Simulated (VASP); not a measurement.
Write the native input for VASP 6.6.1 that does the following.

| Item | Value |
| --- | --- |
| Task | single point |
| Functional | r2SCAN |
| Potentials or basis | VASP PAW PBE potentials, release 64 (Pb_d, Te) |
| Cutoff | 520 eV |
| k mesh | 6 × 6 × 4 |
| Occupations | gaussian, width 0.01 eV |
| Spin | no spin polarisation |
| Dipole correction | no |
| Further INCAR settings | ALGO = Normal; EDIFF = 1e-06; NBANDS = 28 |

Crystal: TePb.

```
CELL_PARAMETERS angstrom
5.44286 0.00000 0.00000
-2.72143 4.71366 0.00000
0.00000 0.00000 6.50893
ATOMIC_POSITIONS crystal
Pb 0.33333 0.66667 0.93796
Pb 0.66667 0.33333 0.43796
Te 0.33333 0.66667 0.43704
Te 0.66667 0.33333 0.93704
```

The input as run:

POSCAR

```
TePb
1.0
    5.4428641065      0.0000000000      0.0000000000
   -2.7214320532      4.7136585856      0.0000000000
    0.0000000000      0.0000000000      6.5089341581
Pb Te
2 2
Direct
    0.3333333333      0.6666666667     -0.0620409686
    0.6666666667      0.3333333333      0.4379590314
    0.3333333333      0.6666666667      0.4370409686
    0.6666666667      0.3333333333      0.9370409686
```

INCAR.step1

```
SYSTEM = TePb
PREC = Accurate ; ENCUT = 520
ISMEAR = 0 ; SIGMA = 0.01
LREAL = .FALSE. ; LASPH = .TRUE.
NELM = 60 ; NBANDS = 28
GGA = PE ; ALGO = Normal
EDIFF = 1E-4 ; LWAVE = .TRUE.
LCHARG = .FALSE.
```

INCAR.step2

```
SYSTEM = TePb
PREC = Accurate ; ENCUT = 520
EDIFF = 1E-6 ; ISMEAR = 0
SIGMA = 0.01 ; LREAL = .FALSE.
LASPH = .TRUE. ; NELM = 60
ALGO = Normal ; ISIF = 2
LWAVE = .FALSE. ; LCHARG = .FALSE.
METAGGA = R2SCAN ; LMIXTAU = .TRUE.
NBANDS = 28 ; ISTART = 1
```

KPOINTS

```
regular mesh
0
G
  6 6 4
  0 0 0
```

Potentials or basis: VASP PAW PBE potentials, release 64 (Pb_d, Te).

The run is started by

```console
$ cat potpaw_PBE.64/Pb_d/POTCAR potpaw_PBE.64/Te/POTCAR > POTCAR
$ cp INCAR.step1 INCAR
$ mpirun -np 1 vasp_std > vasp.out
$ cp INCAR.step2 INCAR
$ mpirun -np 1 vasp_std > vasp.out
```

Results of the run:

The pressure is 1.0 GPa and the band gap on the k mesh is 1.33 eV (least direct gap 1.34 eV).

Caveat: the structure was generated, so it needn't be the stable form of TePb; the PAW data sets were made with another functional, which shifts forces and pressure a little; spin-orbit coupling is left out, which moves the levels of the heavy elements.

It took 2.7 min on 1 thread of Intel(R) Xeon(R) Platinum 8488C (Sapphire Rapids), on a shared host, peak memory 0.33 GiB.
